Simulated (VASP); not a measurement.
Crystal: RbBr.

```
Rb Br
1.0
     0.00000    3.59822    3.59822
     3.59822    0.00000    3.59822
     3.59822    3.59822    0.00000
Rb Br
1 1
Direct
  0.00000 0.00000 0.00000
  0.50000 0.50000 0.50000
```

This cell differs from its parent crystal: strain +4.0%.

Base run:

| Item | Value |
| --- | --- |
| Program | VASP 6.6.1 |
| Functional | HSE06 |
| Potentials or basis | VASP PAW PBE potentials, release 64 (Rb_sv, Br) |
| Cutoff | 520 eV |
| k mesh | 4 × 4 × 4 |
| Occupations | gaussian, width 0.01 eV |
| Spin | no spin polarisation |

Its results: band gap on the k mesh 5.15 eV; pressure -0.9 GPa.

Problem. The run is repeated on the same cell with these changes: functional from HSE06 to r2SCAN; k mesh from 4 × 4 × 4 to 6 × 6 × 6. What comes out?

Solution. Band gap on the k mesh 4.62 eV; pressure -1.2 GPa.

Several settings changed at once.

Caveats: the PAW data sets were made with another functional, which shifts forces and pressure a little.

Wall times with 2 atoms in the input: r2SCAN single point, 61 s; HSE06 single point, 5.3 min. They ran on one MPI rank of Intel Xeon Platinum 8559C (Emerald Rapids). The times give a sense of scale, and aren't a controlled comparison. The hosts were shared with other jobs.
